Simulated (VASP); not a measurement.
Mg7CoS8, 16 atoms in the cell. It takes space group Fm-3m (No. 225, cubic). The conventional cell has a = 10.407 Å, b = 10.407 Å, c = 10.407 Å, α = 90.00°, β = 90.00°, γ = 90.00°. Co (site symmetry m-3m) has 6 S at 2.60 Å within 3.4 Å. Within 3.4 Å of Mg (site symmetry mmm) lie 6 S at 2.60 Å. Within 3.4 Å of Mg (site symmetry m-3m) lie 6 S at 2.60 Å. S (site symmetry -43m) has 6 Mg at 2.60 Å within 3.4 Å. Within 3.4 Å of S (site symmetry 4mm) lie 1 Co at 2.60 Å and 5 Mg at 2.60 Å. 

- Program: VASP 6.6.1
- Task: relaxation of the atoms
- Functional: PBEsol
- Potentials or basis: VASP PAW PBE potentials, release 64 (Co, Mg, S)
- Cutoff: 520 eV
- k mesh: 3 × 3 × 3
- Occupations: gaussian, width 0.05 eV
- Spin: collinear spin, ferromagnetic start
- Starting moments: [3.0, 0.0, 0.0, 0.0, 0.0, 0.0, 0.0, 0.0, 0.0, 0.0, 0.0, 0.0, 0.0, 0.0, 0.0, 0.0] μB
- Hubbard terms: Co d U = 4.0 eV
- Dipole correction: no
- Further INCAR settings: LREAL = Auto; ALGO = Normal; EDIFF = 1e-06; IBRION = 2; EDIFFG = -0.03; NSW = 50

Potentials or basis: VASP PAW PBE potentials, release 64 (Co, Mg, S).

Launch:

```sh
$ cat potpaw_PBE.64/Co/POTCAR potpaw_PBE.64/Mg/POTCAR potpaw_PBE.64/S/POTCAR > POTCAR
$ mpirun -np 2 vasp_std > vasp.out
```

Hardware: 2 MPI ranks on Intel(R) Xeon(R) 6975P-C (Granite Rapids), with other jobs on the host.

Task: How long does it take, and how much memory?

Result: Wall time 3.8 min on 2 MPI ranks on Intel(R) Xeon(R) 6975P-C (Granite Rapids) (shared host), peak memory 0.61 GiB a rank. Counts: scf iterations 46, k points 4, ion steps 3.
